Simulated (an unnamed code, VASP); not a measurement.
P: VASP beside the unnamed code

INCAR

```
ALGO = Normal
DIPOL = 0.5 0.5 0.385
EDIFF = 1E-6
ENCUT = 520
GGA = PE
IDIPOL = 3
ISIF = 2
ISMEAR = 0
IVDW = 12
LASPH = T
LCHARG = T
LDIPOL = T
LELF = T
LREAL = F
LVACPOTAV = T
LVHAR = T
LWAVE = F
NBANDS = 30
NELM = 60
PREC = Accurate
SIGMA = 0.05
```

The input KPOINTS:

```
k-points
0
Gamma
  8 6 1
```

The input POSCAR:

```
P
1.0
    3.2961869271      0.0000000000      0.0000000000
    0.0000000000      4.4391555608      0.0000000000
    0.0000000000      0.0000000000     21.7461973993
P
8
Direct
    0.5000000000      0.9174951521      0.2069327302
    0.0000000000      0.5825048479      0.2069327302
    0.5000000000      0.0825048479      0.3045635326
    0.0000000000      0.4174951521      0.3045635326
    0.6250000000      0.2075048479      0.4645915106
    0.1250000000     -0.1274854563      0.4645915106
    0.6250000000     -0.6274854563      0.5622223129
    0.1250000000     -0.2924951521      0.5622223129
```

Input for the unnamed code:

```yaml
crystal:
  lattice:
    - [3.2961869271, 0.0, 0.0]
    - [0.0, 4.4391555608, 0.0]
    - [0.0, 0.0, 21.7461973993]
  atoms:
    - { symbol: P, position: [0.5, 0.9174951521, 0.2069327302] }
    - { symbol: P, position: [0.0, 0.5825048479, 0.2069327302] }
    - { symbol: P, position: [0.5, 0.0825048479, 0.3045635326] }
    - { symbol: P, position: [0.0, 0.4174951521, 0.3045635326] }
    - { symbol: P, position: [0.625, 0.2075048479, 0.4645915106] }
    - { symbol: P, position: [0.125, -0.1274854563, 0.4645915106] }
    - { symbol: P, position: [0.625, -0.6274854563, 0.5622223129] }
    - { symbol: P, position: [0.125, -0.2924951521, 0.5622223129] }
basis:
  ecutwfc: 420
kpoints:
  mp_grid: { grid: [8, 6, 1] }
hamiltonian:
  xc: pbe
  dispersion: d3bj
scf:
  occupations: { method: gaussian, width: 0.05 }
output:
  forces: true
  eigenvalues: true
efield:
  axis: 3
  dipole_correction: true
  ramp_width: 0.04
```

Alike in both runs: task single point; functional PBE; dispersion D3(BJ); k mesh 8 × 6 × 1; occupations gaussian, width 0.05 eV; no spin polarisation.

|  | VASP | unnamed code |
| --- | --- | --- |
| version | VASP 6.6.1 | unnamed code |
| potentials or method | VASP PAW PBE potentials, release 64 (P) | scalar-relativistic, plane waves, PAW |
| plane-wave cutoff (eV) | 520 | 420 |
| valence electrons in the cell | 40 | 40 |

|  | VASP | unnamed code | unnamed code less VASP |
| --- | --- | --- | --- |
| gap on the k mesh at the Fermi level (eV) | 0.61 | 0.60 | -0.011 |
| least direct gap on the mesh (eV) | 0.61 | 0.60 | -0.011 |
| rms of the force components (eV/Å) | 0.043 | 0.055 | +0.0127 |

Atom by atom the forces differ by 0.031 eV/Å (rms over components).

Cost of the runs:

- unnamed code: 26 s of wall time on 1 thread of an Arm Neoverse V1, started by `dft run input.yaml --threads 1 --pin off --max-ram 3072MiB --backend cpu --events-out ev --progress --plain --runs-dir out`.

Each run was timed once on a host shared with other jobs, which can slow it. A time includes anything else that the run computed. The unnamed code was a development build.
